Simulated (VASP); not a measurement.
Ho:

```xyz
1
Lattice="0.0000 2.4942 2.4942 2.4942 0.0000 2.4942 2.4942 2.4942 0.0000" Properties=species:S:1:pos:R:3 pbc="T T T"
Ho    0.0000    0.0000    0.0000
```

This isn't the form of Ho at room conditions, which is hcp.

```yaml
Program: VASP 6.6.1
Task: relaxation of volume and atoms at fixed shape
Functional: LDA
Potentials_or_basis: VASP PAW PBE potentials, release 64 (Ho)
Cutoff: 600 eV
k_mesh: 6 × 6 × 6
Occupations: fermi-dirac, width 0.1 eV
Spin: collinear spin, ferromagnetic start
Starting_moments: "[4.0] μB"
```

At the start: pressure -2.6 GPa; volume 31.03 Å³/atom.

Task: Where does the relaxation end?

Result: Over 3 steps the energy falls by 30.1 meV/atom and the volume is 27.65 Å³/atom (-10.9 %); space group Fm-3m (No. 225, to 0.1 Å) before and after; moment 3.58 μB per cell.

Step by step:
| step | energy change (eV) | largest force (eV/Å) | pressure (GPa) | volume (Å³) |
| --- | --- | --- | --- | --- |
| 1 | 0.0000 | 0.0000 | -2.60 | 31.03 |
| 2 | -0.0259 | 0.0000 | -1.09 | 28.83 |
| 3 | -0.0301 | 0.0000 | -0.06 | 27.65 |

Final structure:
```yaml
crystal:
  lattice:
    - [0.00000, 2.40006, 2.40006]
    - [2.40006, 0.00000, 2.40006]
    - [2.40006, 2.40006, 0.00000]
  atoms:
    - { symbol: Ho, position: [0.00000, 0.00000, 0.00000] }
```

Caveat: the k points lie up to 0.38 Å⁻¹ apart in the final cell; the magnetic or orbital state may not be the lowest; the PAW data sets were made with another functional, which shifts forces and pressure a little; semilocal functionals describe open f shells poorly, which spoils levels, moments and volumes.

Run time: the LDA cell relaxation behind this needed 2.1 min of wall time on one MPI rank of Intel Xeon 8481C. The command was `mpirun -np 1 vasp_std > vasp.out`. The host was shared with other jobs, which can slow a run.
